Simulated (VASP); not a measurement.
Wanted: the native input for a VASP 6.6.1 run.

- Task: single point
- Functional: PBE
- Dispersion: D3(BJ)
- Potentials or basis: VASP PAW PBE potentials, release 64 (In_d, Sb)
- Cutoff: 400 eV
- k mesh: 6 × 6 × 1
- Occupations: gaussian, width 0.05 eV
- Spin: no spin polarisation
- Dipole correction: yes
- Further INCAR settings: ALGO = Normal; EDIFF = 1e-06; NBANDS = 26; NELMDL = -8

The structure of InSb lies in POSCAR:

```
InSb
1.0
    4.6453219063      0.0000000000      0.0000000000
   -2.3226609532      4.0229667796      0.0000000000
    0.0000000000      0.0000000000     19.0491162848
In Sb
2 2
Direct
    0.3333333333      0.6666666667      0.2768925374
    0.3333333333      0.6666666667      0.5154630870
    0.6666666667      0.3333333333      0.2362314310
    0.6666666667      0.3333333333      0.4748019807
```

This cell differs from its parent crystal: layers slid over each other.

These files were run (other wordings do the same):

INCAR

```
  PREC = Accurate
  ENCUT = 400
  EDIFF = 1E-6
  ISMEAR = 0
  SIGMA = 0.05
  LREAL = F
  LASPH = T
  NELM = 120
  ALGO = Normal
  ISIF = 2
  LWAVE = F
  LCHARG = T
  LDIPOL = T
  IDIPOL = 3
  DIPOL = 0.5 0.5 0.376
  GGA = PE
  IVDW = 12
  LELF = T
  LVHAR = T
  LVACPOTAV = T
  NBANDS = 26
  GGA_COMPAT = F
  NELMDL = -8
```

KPOINTS

```
Automatic mesh
0
Gamma
  6 6 1
```

Potentials or basis: VASP PAW PBE potentials, release 64 (In_d, Sb).

The run is started by

```sh
$ cat potpaw_PBE.64/In_d/POTCAR potpaw_PBE.64/Sb/POTCAR > POTCAR
$ mpirun -np 1 vasp_std > vasp.out
```

Results of the run:

The largest force is 0.093 eV/Å. The band gap on the k mesh is 0.10 eV (least direct gap 0.28 eV) and the dispersion energy per atom is -0.196 eV.

Caveat: the cell differs from its parent crystal (layers slid over each other); spin-orbit coupling is left out, which moves the levels of the heavy elements.

Run time: 3.2 min on 1 thread of Intel Xeon 8259CL (shared host), peak memory 0.34 GiB.
